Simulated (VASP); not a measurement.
Input of a VASP 6.6.1 run:

The input INCAR:

```
PREC = Accurate ; ENCUT = 600
EDIFF = 1E-6 ; ISMEAR = 0
SIGMA = 0.1 ; LREAL = F
LASPH = T ; NELM = 120
ALGO = Normal ; ISIF = 2
LWAVE = F ; LCHARG = F
GGA = PE ; NBANDS = 12
GGA_COMPAT = F
```

The input KPOINTS:

```
Automatic mesh
0
Gamma
  20 20 20
```

POSCAR

```
Cu
1.0
    0.0000000000      1.8502754137      1.8502754137
    1.8502754137      0.0000000000      1.8502754137
    1.8502754137      1.8502754137      0.0000000000
Cu
1
Direct
    0.0000000000      0.0000000000      0.0000000000
```

Potentials or basis: VASP PAW PBE potentials, release 64 (Cu).

Run with:

```sh
$ cat potpaw_PBE.64/Cu/POTCAR > POTCAR
$ mpirun -np 1 vasp_std > vasp.out
```

Estimate the pressure.

-6.3 GPa.

Predict the band gap on the k mesh.

zero (an odd number of electrons rules out a gap without spin polarisation).

Caveat: the cell stands under tension.

The PBE single point behind this took 27 s on one MPI rank of Intel Xeon (Emerald Rapids). The host was shared, so the time is rough.
